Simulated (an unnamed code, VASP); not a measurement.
BaTe: VASP beside the unnamed code

Contents of INCAR:

```
PREC = Accurate ; ENCUT = 520
EDIFF = 1E-8 ; ISMEAR = -1
SIGMA = 0.05 ; LREAL = False
LASPH = True ; NELM = 100
ALGO = Normal ; ISIF = 2
LWAVE = False ; LCHARG = False
GGA = PS ; LEFG = True
NBANDS = 15
```

Contents of KPOINTS:

```
regular mesh
0
Gamma
  10 10 10
```

Contents of POSCAR:

```
BaTe
1.0
    0.0000000000      3.3871134044      3.3871134044
    3.3871134044      0.0000000000      3.3871134044
    3.3871134044      3.3871134044      0.0000000000
Ba Te
1 1
Direct
    0.0000000000      0.0000000000      0.0000000000
    0.5000000000      0.5000000000      0.5000000000
```

Input for the unnamed code:

```yaml
crystal:
  lattice:
    - [0.0, 3.3871134044, 3.3871134044]
    - [3.3871134044, 0.0, 3.3871134044]
    - [3.3871134044, 3.3871134044, 0.0]
  atoms:
    - { symbol: Ba, position: [0.0, 0.0, 0.0] }
    - { symbol: Te, position: [0.5, 0.5, 0.5] }
kpoints:
  mp_grid: { grid: [10, 10, 10] }
scf:
  occupations: { method: fermi_dirac, width: 0.05 }
hamiltonian:
  xc: pbesol
  pseudopotentials: { kind: paw }
output:
  forces: true
  stress: true
  eigenvalues: true
  efg: { contact_densities: true }
  write_density: true
  write_potential: true
  elf: true
  volumetric_format: npy
```

Change from the starting cell: volume scaled by 0.98, PAW files.

Alike in both runs: task electric field gradients; functional PBEsol; k mesh 10 × 10 × 10; occupations fermi-dirac, width 0.05 eV; no spin polarisation.

|  | VASP | unnamed code |
| --- | --- | --- |
| version | VASP 6.6.1 | unnamed code |
| potentials or method | VASP PAW PBE potentials, release 64 (Ba_sv, Te) | PAW with the unnamed code's default frozen-core files, scalar-relativistic |
| plane-wave cutoff (eV) | 520 | 420 |
| valence electrons in the cell | 16 | 26 |

|  | VASP | unnamed code | unnamed code less VASP |
| --- | --- | --- | --- |
| pressure (GPa) | 3.3 | 2.8 | -0.49 |

VASP's potentials were made for PBE, not for PBEsol. VASP's potentials hold 16 valence electrons a cell and the unnamed code's 26, so a difference there can come from the potentials and not from the codes.

Neither program's run includes spin-orbit coupling.

Run times:

- unnamed code: 5.5 s of wall time on 1 thread of an Intel Xeon Platinum 8488C (Sapphire Rapids), started by `dft run input.yaml --threads 1 --pin off --max-ram 3072MiB --backend cpu --events-out ev --progress --plain --runs-dir out`.

Each time is that of a single run on a shared host, so it is rough. A time includes anything else that the run computed. The unnamed code was a development build. These times show the scale of the cost.
